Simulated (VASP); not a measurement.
# Sn2O (Pn-3m) in VASP: vibrations by perturbation theory with PBEsol

Aim: the vibrations by perturbation theory of Sn2O with PBEsol.

Program: VASP 6.6.1. These are calculated values, not measurements. Logs are shortened: lines on timing, memory, paths and dates and some standing lists are left out, and cuts for length are marked.

### Step 1. The cell of the first run

It takes space group Pn-3m (No. 224, cubic). Conventional cell: a = 5.113 Å, b = 5.113 Å, c = 5.113 Å, α = 90.00°, β = 90.00°, γ = 90.00°. Within 2.9 Å of Sn (site symmetry -3m) lie 2 O at 2.21 Å. O (site symmetry -43m) has 4 Sn at 2.21 Å within 2.9 Å.

### Step 2. Vibrations by perturbation theory, PBEsol

INCAR

```
SYSTEM = Sn2O
  ALGO = Normal
  EDIFF = 1E-8
  ENCUT = 600
  GGA = PS
  GGA_COMPAT = .FALSE.
  IBRION = 8
  ISIF = 2
  ISMEAR = -1
  KPAR = 4
  LASPH = .TRUE.
  LCHARG = .TRUE.
  LREAL = .FALSE.
  LWAVE = .FALSE.
  NBANDS = 43
  NELM = 120
  NSW = 1
  PREC = Accurate
  SIGMA = 0.15
```

KPOINTS

```
k-points
0
G
  8 8 8
  0 0 0
```

POSCAR

```
Sn2O
1.0
    5.1134199155      0.0000000000      0.0000000000
    0.0000000000      5.1134199155      0.0000000000
    0.0000000000      0.0000000000      5.1134199155
Sn O
4 2
Direct
    0.2500000000      0.2500000000      0.2500000000
    0.7500000000      0.7500000000      0.2500000000
    0.2500000000      0.7500000000      0.7500000000
    0.7500000000      0.2500000000      0.7500000000
    0.0000000000      0.0000000000      0.0000000000
    0.5000000000      0.5000000000      0.5000000000
```

Potentials or basis: VASP PAW PBE potentials, release 64 (Sn_d, O).

On the command line:

```bash
$ cat potpaw_PBE.64/Sn_d/POTCAR potpaw_PBE.64/O/POTCAR > POTCAR
$ mpirun -np 4 vasp_std > vasp.out
```

OUTCAR:

```text
SYSTEM = Sn2O
   EDIFF = 1E-8
   ENCUT = 600
   GGA = PS
   IBRION = 8
   ISIF = 2
   ISMEAR = -1
   LASPH = .TRUE.
   LREAL = .FALSE.
   NELM = 120
   NSW = 1
   PREC = Accurate

 ion  position               nearest neighbor table
   1  0.250  0.250  0.250-   5 2.21   6 2.21   4 3.62   2 3.62   3 3.62   3 3.62   4 3.62   2 3.62
                             3 3.62   3 3.62   2 3.62   4 3.62   4 3.62   2 3.62
   2  0.750  0.750  0.250-   5 2.21   6 2.21   4 3.62   1 3.62   3 3.62   3 3.62   4 3.62   1 3.62
                             4 3.62   4 3.62   1 3.62   3 3.62   3 3.62   1 3.62
   3  0.250  0.750  0.750-   5 2.21   6 2.21   4 3.62   1 3.62   2 3.62   1 3.62   2 3.62   1 3.62
                             4 3.62   1 3.62   2 3.62   4 3.62   2 3.62   4 3.62
   4  0.750  0.250  0.750-   5 2.21   6 2.21   3 3.62   1 3.62   2 3.62   1 3.62   2 3.62   2 3.62
                             3 3.62   2 3.62   1 3.62   3 3.62   1 3.62   3 3.62
   5  0.000  0.000  0.000-   1 2.21   2 2.21   3 2.21   4 2.21
   6  0.500  0.500  0.500-   1 2.21   2 2.21   3 2.21   4 2.21

  LATTYP: Found a simple cubic cell.
 ALAT       =     5.1134199155

  Lattice vectors:

 A1 = (   5.1134199155,   0.0000000000,   0.0000000000)
 A2 = (   0.0000000000,   5.1134199155,   0.0000000000)
 A3 = (   0.0000000000,   0.0000000000,   5.1134199155)
[... 1358 lines left out ...]
  x    -0.00000     0.00000     0.00000    -0.00000   -10.34678     0.00000
  y     0.00000     0.00000     0.00000     0.00000    -0.00000   -10.34678
  z     0.00000     0.00000    -0.00000   -10.34678     0.00000    -0.00000

 SECOND DERIVATIVES (NOT SYMMETRIZED)
 ------------------------------------
               1X          1Y          1Z          2X          2Y          2Z          3X          3Y          3Z          4X          4Y          4Z          5X          5Y          5Z          6X          6Y          6Z
  1X    -3.275788   -3.046264   -3.046264    1.944552    1.681348   -1.120765   -1.415781    1.119838    1.119838    1.944552   -1.120765    1.681348    0.401232    0.682922    0.682922    0.401232    0.682922    0.682922
  1Y    -3.046264   -3.275788   -3.046264    1.681348    1.944552   -1.120765   -1.120765    1.944552    1.681348    1.119838   -1.415781    1.119838    0.682922    0.401232    0.682922    0.682922    0.401232    0.682922
  1Z    -3.046264   -3.046264   -3.275788    1.119838    1.119838   -1.415781   -1.120765    1.681348    1.944552    1.681348   -1.120765    1.944552    0.682922    0.682922    0.401232    0.682922    0.682922    0.401232
  2X     1.944552    1.681348    1.120765   -3.275788   -3.046264    3.046264    1.944552   -1.120765   -1.681348   -1.415781    1.119838   -1.119838    0.401232    0.682922   -0.682922    0.401232    0.682922   -0.682922
  2Y     1.681348    1.944552    1.120765   -3.046264   -3.275788    3.046264    1.119838   -1.415781   -1.119838   -1.120765    1.944552   -1.681348    0.682922    0.401232   -0.682922    0.682922    0.401232   -0.682922
  2Z    -1.119838   -1.119838   -1.415781    3.046264    3.046264   -3.275788   -1.681348    1.120765    1.944552    1.120765   -1.681348    1.944552   -0.682922   -0.682922    0.401232   -0.682922   -0.682922    0.401232
  3X    -1.415781   -1.119838   -1.119838    1.944552    1.120765   -1.681348   -3.275788    3.046264    3.046264    1.944552   -1.681348    1.120765    0.401232   -0.682922   -0.682922    0.401232   -0.682922   -0.682922
  3Y     1.120765    1.944552    1.681348   -1.119838   -1.415781    1.119838    3.046264   -3.275788   -3.046264   -1.681348    1.944552   -1.120765   -0.682922    0.401232    0.682922   -0.682922    0.401232    0.682922
  3Z     1.120765    1.681348    1.944552   -1.681348   -1.120765    1.944552    3.046264   -3.046264   -3.275788   -1.119838    1.119838   -1.415781   -0.682922    0.682922    0.401232   -0.682922    0.682922    0.401232
  4X     1.944552    1.120765    1.681348   -1.415781   -1.119838    1.119838    1.944552   -1.681348   -1.120765   -3.275788    3.046264   -3.046264    0.401232   -0.682922    0.682922    0.401232   -0.682922    0.682922
  4Y    -1.119838   -1.415781   -1.119838    1.120765    1.944552   -1.681348   -1.681348    1.944552    1.120765    3.046264   -3.275788    3.046264   -0.682922    0.401232   -0.682922   -0.682922    0.401232   -0.682922
  4Z     1.681348    1.120765    1.944552   -1.120765   -1.681348    1.944552    1.119838   -1.119838   -1.415781   -3.046264    3.046264   -3.275788    0.682922   -0.682922    0.401232    0.682922   -0.682922    0.401232
  5X     0.401730    0.682713    0.682713    0.401730    0.682713   -0.682713    0.401730   -0.682713   -0.682713    0.401730   -0.682713    0.682713   -3.513039    0.000000    0.000000    1.906118    0.000000    0.000000
  5Y     0.682713    0.401730    0.682713    0.682713    0.401730   -0.682713   -0.682713    0.401730    0.682713   -0.682713    0.401730   -0.682713    0.000000   -3.513039    0.000000    0.000000    1.906118    0.000000
  5Z     0.682713    0.682713    0.401730   -0.682713   -0.682713    0.401730   -0.682713    0.682713    0.401730    0.682713   -0.682713    0.401730    0.000000    0.000000   -3.513039    0.000000    0.000000    1.906118
  6X     0.401730    0.682713    0.682713    0.401730    0.682713   -0.682713    0.401730   -0.682713   -0.682713    0.401730   -0.682713    0.682713    1.906118    0.000000    0.000000   -3.513039    0.000000    0.000000
  6Y     0.682713    0.401730    0.682713    0.682713    0.401730   -0.682713   -0.682713    0.401730    0.682713   -0.682713    0.401730   -0.682713    0.000000    1.906118    0.000000    0.000000   -3.513039    0.000000
  6Z     0.682713    0.682713    0.401730   -0.682713   -0.682713    0.401730   -0.682713    0.682713    0.401730    0.682713   -0.682713    0.401730    0.000000    0.000000    1.906118    0.000000    0.000000   -3.513039

 Eigenvectors and eigenvalues of the dynamical matrix
 ----------------------------------------------------

   1 f  =    9.098223 THz    57.165821 2PiTHz  303.484052 cm-1    37.627210 meV
             X         Y         Z           dx          dy          dz
      1.278355  1.278355  1.278355    -0.000000   -0.000000    0.000000
      3.835065  3.835065  1.278355    -0.000000   -0.000000    0.000000
      1.278355  3.835065  3.835065    -0.000000    0.000000    0.000000
      3.835065  1.278355  3.835065    -0.000000    0.000000    0.000000
      0.000000  0.000000  0.000000     0.454889   -0.541365   -0.000000
      2.556710  2.556710  2.556710    -0.454889    0.541365    0.000000
[... 145 lines left out ...]
  18 f/i=    1.136165 THz     7.138736 2PiTHz   37.898389 cm-1     4.698799 meV
             X         Y         Z           dx          dy          dz
      1.278355  1.278355  1.278355    -0.437896    0.059923    0.377974
      3.835065  3.835065  1.278355     0.021858   -0.399832   -0.377974
      1.278355  3.835065  3.835065     0.437896    0.399832    0.038065
      3.835065  1.278355  3.835065    -0.021858   -0.059923   -0.038065
      0.000000  0.000000  0.000000    -0.000000   -0.000000   -0.000000
      2.556710  2.556710  2.556710    -0.000000   -0.000000   -0.000000

--------------------------------------------------------------------------------------------------------

 ELASTIC MODULI CONTR FROM IONIC RELAXATION (kBar)
 Direction    XX          YY          ZZ          XY          YZ          ZX
 --------------------------------------------------------------------------------
 XX          -0.0000      0.0000      0.0000      0.0000     -0.0000      0.0000
 YY           0.0000     -0.0000      0.0000     -0.0000      0.0000      0.0000
 ZZ           0.0000      0.0000     -0.0000     -0.0000     -0.0000     -0.0000
 XY           0.0000     -0.0000     -0.0000   -473.4613     -0.0000      0.0000
 YZ          -0.0000      0.0000     -0.0000     -0.0000   -473.4613      0.0000
 ZX           0.0000      0.0000     -0.0000      0.0000      0.0000   -473.4613
 --------------------------------------------------------------------------------
```

Wall time 9 min (4 MPI ranks of Intel Xeon Platinum 8488C (Sapphire Rapids), shared host); peak memory 1.8 GiB.

What came out:

- Highest phonon frequency at Γ, LO-TO splitting left out: 303 cm⁻¹
- Most unstable mode: 38i cm⁻¹

Phonon frequencies in cm⁻¹ (negative: imaginary):
```
              q point                                                      frequencies
(0.000, 0.000, 0.000)  -38 -38 -38 -22 -22 -22 0 0 0 61 61 199 199 199 227 303 303 303
```

Caveat: some modes are imaginary; spin-orbit coupling is left out, which moves the levels of the heavy elements.
